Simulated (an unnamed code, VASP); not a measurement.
# Re: VASP beside the unnamed code

```
CELL_PARAMETERS angstrom
0.00000 2.27997 1.48198
2.27997 0.00000 1.48198
2.27997 2.27997 0.00000
ATOMIC_POSITIONS crystal
Re 0.00000 0.00000 0.00000
```

Alike in both runs: task single point; functional PBEsol; k mesh 22 × 22 × 22; occupations gaussian, width 0.15 eV; no spin polarisation.

|  | VASP | unnamed code |
| --- | --- | --- |
| version | VASP 6.6.1 | unnamed code |
| potentials or method | VASP PAW PBE potentials, release 64 (Re_sv_GW) | scalar-relativistic, plane waves, PAW |
| plane-wave cutoff (eV) | 560 | 420 |
| valence electrons in the cell | 15 | 15 |

The unnamed code gave:

| Quantity | Value |
| --- | --- |
| gap on the k mesh at the Fermi level (eV) | none |
| pressure (GPa) | -15.9 |
| traceless stress, the component that is largest in VASP (GPa) | -0.70 |

Q: What did VASP give for the same quantities?

A: gap on the k mesh at the Fermi level (eV): none; pressure (GPa): -17.5; traceless stress, the component that is largest in VASP (GPa): -0.74.

VASP's potentials were made for PBE, not for PBEsol. A gap of «none» marks a metal or a gap that the smearing closes.

Neither program's run includes spin-orbit coupling.

Time and hardware:

|  | VASP | unnamed code |
| --- | --- | --- |
| wall time | not given | 8.3 s |
| run on | 1 core | 1 thread |
| processor | Intel Xeon Platinum 8259CL (Skylake/Cascade Lake) | Arm Neoverse V1 |
| launch command | `mpirun -np 1 vasp_std > vasp.out` | `dft run input.yaml --threads 1 --pin off --max-ram 2560MiB --backend cpu --events-out ev --progress --plain --runs-dir out` |

Each run was timed once on a host shared with other jobs, which can slow it. A time includes anything else that the run computed. The unnamed code was a development build.
